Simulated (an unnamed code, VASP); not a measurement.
One calculation of MgSe, two programs

```
CELL_PARAMETERS angstrom
4.82924 0.00000 0.00000
-2.41462 4.18225 0.00000
0.00000 0.00000 4.65101
ATOMIC_POSITIONS crystal
Mg 0.00000 0.00000 0.37412
Se 0.00000 0.00000 0.87436
```

Alike in both runs: functional PBE; k mesh 5 × 5 × 3; occupations gaussian, width 0.15 eV; no spin polarisation.

The unnamed code relaxed the structure, and its values are those at the end. VASP's run is a single point on that final structure, the one shown.

|  | VASP | unnamed code |
| --- | --- | --- |
| version | VASP 6.6.1 | unnamed code |
| potentials or method | VASP PAW PBE potentials, release 64 (Mg, Se), cutoff 600 eV | scalar-relativistic, plane waves, PAW |
| valence electrons in the cell | 8 | 26 |

```tsv
	VASP	unnamed code	unnamed code less VASP
gap on the k mesh at the Fermi level (eV)	0.72	0.72	+0.005
least direct gap on the mesh (eV)	0.89	0.90	+0.005
pressure (GPa)	0.6	0.6	-0.01
rms of the force components (eV/Å)	0.012	0.012	0.0000
```

VASP's potentials hold 8 valence electrons a cell and the unnamed code's 26, so a difference there can come from the potentials and not from the codes.

The k mesh is coarse, so the values compare programs but aren't converged.

Time and hardware:

|  | unnamed code | VASP |
| --- | --- | --- |
| wall time | 34 s | not given |
| run on | 1 thread | 1 core |
| processor | Intel Xeon at 2.3 GHz | Intel Xeon 6975P-C (Granite Rapids) |
| launch command | `dft run input.yaml --threads 1 --pin off --max-ram 2304MiB --backend cpu --events-out ev --progress --plain --runs-dir out` | `mpirun -np 1 vasp_std > vasp.out` |

Each run was timed once on a shared host, so it is rough. The unnamed code's time covers its whole relaxation, of 15 steps. The unnamed code was a development build.
